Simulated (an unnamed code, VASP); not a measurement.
# HfNbSe4 in VASP and in the unnamed code

```
Hf Nb Se
1.0
     6.05282    0.00000    0.00000
    -3.02641    5.24190    0.00000
     0.00000    0.00000    4.90490
Hf Nb Se
1 1 4
Direct
  0.33333 0.66667 0.00000
  0.66667 0.33333 0.00000
  0.00000 0.00000 0.00000
  0.33164 0.16582 0.50000
  0.83418 0.16582 0.50000
  0.83418 0.66836 0.50000
```

Change from the starting cell: species swapped into the HoCo4Cu type (P-6m2, No. 187).

Alike in both runs: task relaxation of cell and atoms; functional PBE; k mesh 3 × 3 × 4; occupations gaussian, width 0.1 eV; no spin polarisation.

|  | VASP | unnamed code |
| --- | --- | --- |
| version | VASP 6.6.1 | unnamed code |
| potentials or method | VASP PAW PBE potentials, release 64 (Hf_pv, Nb_sv, Se), cutoff 600 eV | scalar-relativistic, plane waves, PAW |
| valence electrons in the cell | 47 | 103 |

The unnamed code gave:

- gap on the k mesh at the Fermi level, each at its own relaxed structure (eV): none
- relaxed volume (Å³/atom): 21.26
- relaxed cell length with the largest relative difference (Å): 5.604

Problem. What did VASP give for the same quantities?

Solution. gap on the k mesh at the Fermi level, each at its own relaxed structure (eV): none; relaxed volume (Å³/atom): 21.15; relaxed cell length with the largest relative difference (Å): 5.586.

A gap of «none» marks a metal or a gap that the smearing closes. VASP's potentials hold 47 valence electrons a cell and the unnamed code's 103, so a difference there can come from the potentials and not from the codes.

The k mesh is coarse, so the values compare programs but aren't converged. Spin-orbit coupling is off throughout. Noted on VASP's run: the volume moved by over 15 %.

Cost of the runs:

|  | VASP | unnamed code |
| --- | --- | --- |
| wall time | not given | 59 s |
| run on | 1 core | 1 thread |
| processor | Intel Xeon 8259CL | Intel Xeon at 2.7 GHz |
| launch command | `mpirun -np 1 vasp_std > vasp.out` | `dft run input.yaml --threads 1 --pin off --max-ram 2560MiB --backend cpu --events-out ev --progress --plain --runs-dir out` |

Each time is that of a single run on a shared host, so it is rough. The unnamed code's time covers its whole relaxation, of 6 steps. The unnamed code was a development build. These times show the scale of the cost.
